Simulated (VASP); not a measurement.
Write the native input for VASP 6.6.1 that does the following.

```
Task                   : electric field gradients
Functional             : PBE
Potentials or basis    : VASP PAW PBE potentials, release 64 (Mo_sv)
Cutoff                 : 520 eV
k mesh                 : 18 × 18 × 18
Occupations            : fermi-dirac, width 0.05 eV
Spin                   : no spin polarisation
Dipole correction      : no
Further INCAR settings : ALGO = Normal; EDIFF = 1e-08; NBANDS = 13
```

The structure of Mo lies in POSCAR:

```
Mo
1.0
    0.0000000000      1.9876180338      1.9876180338
    1.9876180338      0.0000000000      1.9876180338
    1.9876180338      1.9876180338      0.0000000000
Mo
1
Direct
    0.0000000000      0.0000000000      0.0000000000
```

This cell differs from its parent crystal: volume scaled by 0.98.

These files were run (other wordings do the same):

INCAR

```
SYSTEM = Mo
PREC = Accurate
ENCUT = 520
EDIFF = 1E-8
ISMEAR = -1
SIGMA = 0.05
LREAL = .False.
LASPH = .True.
NELM = 80
ALGO = Normal
ISIF = 2
LWAVE = .False.
LCHARG = .False.
GGA = PE
LEFG = .True.
NBANDS = 13
```

KPOINTS

```
Automatic mesh
0
Gamma
  18 18 18
  0 0 0
```

Potentials or basis: VASP PAW PBE potentials, release 64 (Mo_sv).

The run is started by

```sh
$ cat potpaw_PBE.64/Mo_sv/POTCAR > POTCAR
$ mpirun -np 1 vasp_std > vasp.out
```

It gave:

- Pressure: 5.6 GPa
- Band gap on the k mesh: zero (band 7 reaches 16.19 eV, above the bottom of band 8 at 11.36 eV)

Caveat: without QUAD_EFG the Cq values of the log hold for a quadrupole moment of 1 mb, not for the nuclei.

Run time: 110 s on 1 thread of AMD EPYC 7R13 (shared host), peak memory 0.14 GiB.
